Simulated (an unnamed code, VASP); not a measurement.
ZnSe in VASP and in the unnamed code

```
Zn Se
1.0
     0.04611    2.83660    2.83660
     2.83660    0.04611    2.83660
     2.83660    2.83660    0.04611
Zn Se
1 1
Direct
  0.00144 0.00144 0.00144
  0.24856 0.24856 0.24856
```

Alike in both runs: task single point; functional r2SCAN; k mesh 9 × 9 × 9; non-collinear spin, spin-orbit coupling.

|  | VASP | unnamed code |
| --- | --- | --- |
| version | VASP 6.6.1 | unnamed code |
| potentials or method | VASP PAW PBE potentials, release 64 (Zn, Se), cutoff 550 eV | plane waves, PAW |
| occupations | gaussian, width 0.01 eV | fixed |
| valence electrons in the cell | 18 | 28 |

|  | VASP | unnamed code | unnamed code less VASP |
| --- | --- | --- | --- |
| net moment per atom (μB) | 0.00 | 0.00 | 0.000 |

VASP's potentials were made for PBE, not for r2SCAN. VASP's potentials hold 18 valence electrons a cell and the unnamed code's 28, so a difference there can come from the potentials and not from the codes.

Time and hardware:

|  | VASP | unnamed code |
| --- | --- | --- |
| wall time | not given | 8.9 s |
| run on | 1 core | 4 threads |
| processor | Intel Xeon 8259CL | AMD EPYC 9R45 (Zen 5) |
| launch command | `mpirun -np 1 vasp_ncl > vasp.out` | `dft run input.yaml --threads 4 --pin off --max-ram 8192MiB --backend cpu --events-out ev --progress --plain --runs-dir out` |

Each run was timed once on a host shared with other jobs, which can slow it. A run may also have computed things that aren't shown. The unnamed code was a development build.
